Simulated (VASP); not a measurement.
Write the native input for VASP 6.6.1 that does the following.

```yaml
Task: single point
Functional: r2SCAN
Potentials_or_basis: VASP PAW PBE potentials, release 64 (C, H)
Cutoff: 580 eV
k_mesh: 12 × 12 × 1
Occupations: gaussian, width 0.03 eV
Spin: no spin polarisation
Dipole_correction: yes
Further_INCAR_settings: ALGO = Normal; EDIFF = 1e-06; NBANDS = 28
```

The system is HC4, a slab with vacuum.

```xyz
10
Lattice="2.5175 0.0000 0.0000 -1.2588 2.1802 0.0000 0.0000 0.0000 22.9605" Properties=species:S:1:pos:R:3 pbc="T T T"
C     2.5175    0.0000    8.1612
C     1.2588    0.7267    8.6483
C     1.2588    0.7267   10.1963
C     0.0000    1.4535   10.7092
C     0.0000    1.4535   12.2514
C     0.0000    0.0000   12.7642
C     0.0000    0.0000   14.3123
C     1.2588    0.7267   14.7994
H     1.2588    0.7267   15.9019
H     2.5175    0.0000    7.0587
```

These files were run (other wordings do the same):

POSCAR

```
HC4
1.0
    2.5175051951      0.0000000288      0.0000000000
   -1.2587526225      2.1802234387      0.0000000000
    0.0000000000      0.0000000000     22.9605441491
C H
8 2
Direct
    1.0000000000      0.0000000000      0.3554426834
    0.6666666667      0.3333333333      0.3766585241
    0.6666666667      0.3333333333      0.4440800733
    0.3333333333      0.6666666667      0.4664155261
    0.3333333333      0.6666666667      0.5335844572
    0.0000000000      0.0000000000      0.5559199452
    0.0000000000      0.0000000000      0.6233415053
    0.6666666667      0.3333333333      0.6445573061
    0.6666666667      0.3333333333      0.6925732384
    1.0000000000      0.0000000000      0.3074267409
```

INCAR.step1

```
SYSTEM = HC4
  PREC = Accurate
  ENCUT = 580
  ISMEAR = 0
  SIGMA = 0.03
  LREAL = .False.
  LASPH = .True.
  NELM = 120
  LDIPOL = .True.
  IDIPOL = 3
  DIPOL = 0.5 0.5 0.500
  NBANDS = 28
  GGA = PE
  ALGO = Normal
  EDIFF = 1E-5
  LWAVE = .True.
  LCHARG = .False.
  GGA_COMPAT = .False.
  NELMDL = -8
```

INCAR.step2

```
SYSTEM = HC4
  PREC = Accurate
  ENCUT = 580
  EDIFF = 1E-6
  ISMEAR = 0
  SIGMA = 0.03
  LREAL = .False.
  LASPH = .True.
  NELM = 120
  ALGO = Normal
  ISIF = 2
  LWAVE = .False.
  LCHARG = .False.
  LDIPOL = .True.
  IDIPOL = 3
  DIPOL = 0.5 0.5 0.500
  METAGGA = R2SCAN
  LMIXTAU = .True.
  NBANDS = 28
  ISTART = 1
  GGA_COMPAT = .False.
```

KPOINTS

```
Automatic mesh
0
Gamma
  12 12 1
  0 0 0
```

Potentials or basis: VASP PAW PBE potentials, release 64 (C, H).

Launch:

```bash
$ cat potpaw_PBE.64/C/POTCAR potpaw_PBE.64/H/POTCAR > POTCAR
$ cp INCAR.step1 INCAR
$ mpirun -np 1 vasp_std > vasp.out
$ cp INCAR.step2 INCAR
$ mpirun -np 1 vasp_std > vasp.out
```

It gave:

```yaml
Largest_force: 0.061 eV/Å
Band_gap_on_the_k_mesh: 3.22 eV
```

Caveat: the PAW data sets were made with another functional, which shifts forces and pressure a little.

Wall time 12 min on 1 thread of Intel(R) Xeon(R) Processor (Emerald Rapids) (shared host), peak memory 0.3 GiB.
